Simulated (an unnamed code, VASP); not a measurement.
# MoSe2: VASP beside the unnamed code

Contents of INCAR:

```
PREC = Accurate ; ENCUT = 400
EDIFF = 1E-6 ; ISMEAR = 0
SIGMA = 0.1 ; LREAL = False
LASPH = True ; NELM = 120
ALGO = Normal ; ISIF = 2
LWAVE = False ; LCHARG = False
LDIPOL = True ; IDIPOL = 3
DIPOL = 0.5 0.5 0.500 ; GGA = PE
IVDW = 12 ; NBANDS = 20
GGA_COMPAT = False ; NELMDL = -8
```

The input KPOINTS:

```
regular mesh
0
Gamma
  15 15 1
```

POSCAR

```
MoSe2
1.0
    3.0720000000      0.0000000000      0.0000000000
   -1.5360000000      2.6604300404      0.0000000000
    0.0000000000      0.0000000000     32.0000000000
Mo Se
1 2
Direct
    0.0000000000      0.0000000000      0.5000000000
    0.3333333333      0.6666666667      0.5577812500
    0.6666666667      0.3333333333      0.4422187500
```

Input for the unnamed code:

```yaml
crystal:
  lattice:
    - [3.072, 0.0, 0.0]
    - [-1.536, 2.6604300404, 0.0]
    - [0.0, 0.0, 32.0]
  atoms:
    - { symbol: Mo, position: [0.0, 0.0, 0.5] }
    - { symbol: Se, position: [0.3333333333, 0.6666666667, 0.55778125] }
    - { symbol: Se, position: [0.6666666667, 0.3333333333, 0.44221875] }
  periodic: [true, true, false]
basis:
  ecutwfc: 420
kpoints:
  mp_grid: { grid: [15, 15, 1] }
hamiltonian:
  xc: pbe
  pseudopotentials: { kind: paw, paw: { folder: soft_1 } }
  dispersion: d3bj
scf:
  occupations: { method: gaussian, width: 0.1 }
output:
  forces: true
  stress: true
  eigenvalues: true
```

Alike in both runs: task single point; functional PBE; dispersion D3(BJ); k mesh 15 × 15 × 1; occupations gaussian, width 0.1 eV; no spin polarisation.

|  | VASP | unnamed code |
| --- | --- | --- |
| version | VASP 6.6.1 | unnamed code |
| potentials or method | VASP PAW PBE potentials, release 64 (Mo_sv, Se) | scalar-relativistic, plane waves, PAW |
| plane-wave cutoff (eV) | 400 | 420 |
| valence electrons in the cell | 26 | 46 |

|  | VASP | unnamed code | unnamed code less VASP |
| --- | --- | --- | --- |
| gap on the k mesh at the Fermi level (eV) | none | none | - |
| rms of the force components (eV/Å) | 0.284 | 0.302 | +0.0185 |

Atom by atom the forces differ by 0.018 eV/Å (rms over components). A gap of «none» marks a metal or a gap that the smearing closes. VASP's potentials hold 26 valence electrons a cell and the unnamed code's 46, so a difference there can come from the potentials and not from the codes.

Run times:

|  | VASP | unnamed code |
| --- | --- | --- |
| wall time | not given | 5.2 s |
| run on | 1 core | 2 threads |
| processor | AMD EPYC 7R13 | Intel Xeon 6975P-C (Granite Rapids) |
| launch command | `mpirun -np 1 vasp_std > vasp.out` | `dft run input.yaml --threads 2 --pin off --max-ram 6144MiB --backend cpu --events-out ev --progress --plain --runs-dir out` |

Each run was timed once on a host shared with other jobs, which can slow it. A time includes anything else that the run computed. The unnamed code was a development build. These times show the scale of the cost.
